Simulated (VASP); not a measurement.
Write the native input for VASP 6.6.1 that does the following.

```
Task                   : single point
Functional             : PBEsol
Potentials or basis    : VASP PAW PBE potentials, release 64 (Cs_sv, H, S)
Cutoff                 : 520 eV
k mesh                 : 1 × 1 × 1
Occupations            : fermi-dirac, width 0.05 eV
Spin                   : no spin polarisation
Dipole correction      : no
Further INCAR settings : LREAL = Auto; ALGO = Normal; EDIFF = 1e-06; NBANDS = 82
```

The structure of CsHS lies in POSCAR:

```
CsHS
1.0
    8.4761210000      0.0000000000      0.0000000000
    0.0000000000      8.4761210000      0.0000000000
    0.0000000000      0.0000000000      9.3461460000
Cs H S
8 8 8
Direct
    0.5040159290      0.0053798194      0.2391253036
   -0.0085534409     -0.0070669119      0.2517829274
    0.0008376473     -0.0258490883      0.6685536477
   -0.0367267055      0.4879590558      0.2921204098
    0.0279962969      0.5055142559      0.7943060166
    0.4958282214      0.5384656496      0.8237406092
    0.5161087247      0.4813168665      0.2345993739
    0.4687167632     -0.0144169721      0.6962228067
    0.2218349644      0.1436506157      0.0222230639
    0.2259406160      0.6500851038      0.4766991656
    0.0841658584      0.8179803002     -0.0620790645
    0.2689673732      0.3560473004      0.5256605236
    0.7061130911      0.6389125403      0.4870456764
    0.8691593714      0.2253035321     -0.0297341813
    0.7564899085      0.2333496655      0.6419758476
    0.7560651860      0.8510260767     -0.0025358046
    0.7311127342      0.1450427619     -0.0485226745
    0.1941336137      0.2877849431      0.0886033666
    0.3981538253      0.2898849603      0.5647140543
    0.8165173668      0.2710555925      0.5174325332
    0.2419502978      0.7587904892      0.3667501021
    0.6887348588      0.7980183388      0.4849164565
    0.8346270658      0.7007214739      0.0395457122
    0.2300816612      0.8702801671     -0.0172156523
```

The input as run:

INCAR

```
SYSTEM = CsHS
ALGO = Normal ; EDIFF = 1E-6
ENCUT = 520 ; GGA = PS
ISIF = 2 ; ISMEAR = -1
LASPH = .TRUE. ; LCHARG = .FALSE.
LREAL = Auto ; LWAVE = .FALSE.
NBANDS = 82 ; NELM = 60
PREC = Accurate ; SIGMA = 0.05
```

KPOINTS

```
k-points
0
G
  1 1 1
  0 0 0
```

Potentials or basis: VASP PAW PBE potentials, release 64 (Cs_sv, H, S).

Launch:

```sh
$ cat potpaw_PBE.64/Cs_sv/POTCAR potpaw_PBE.64/H/POTCAR potpaw_PBE.64/S/POTCAR > POTCAR
$ mpirun -np 1 vasp_gam > vasp.out
```

It gave:

```
Pressure               : 0.9 GPa
Largest force          : 2.365 eV/Å
Band gap on the k mesh : 2.81 eV
```

Caveat: the k points lie up to 0.74 Å⁻¹ apart; the PAW data sets were made with another functional, which shifts forces and pressure a little; spin-orbit coupling is left out, which moves the levels of the heavy elements.

Run time: 100 s on 1 thread of Intel(R) Xeon(R) Platinum 8259CL CPU @ 2.50GHz (Skylake/Cascade Lake) (shared host), peak memory 0.6 GiB.
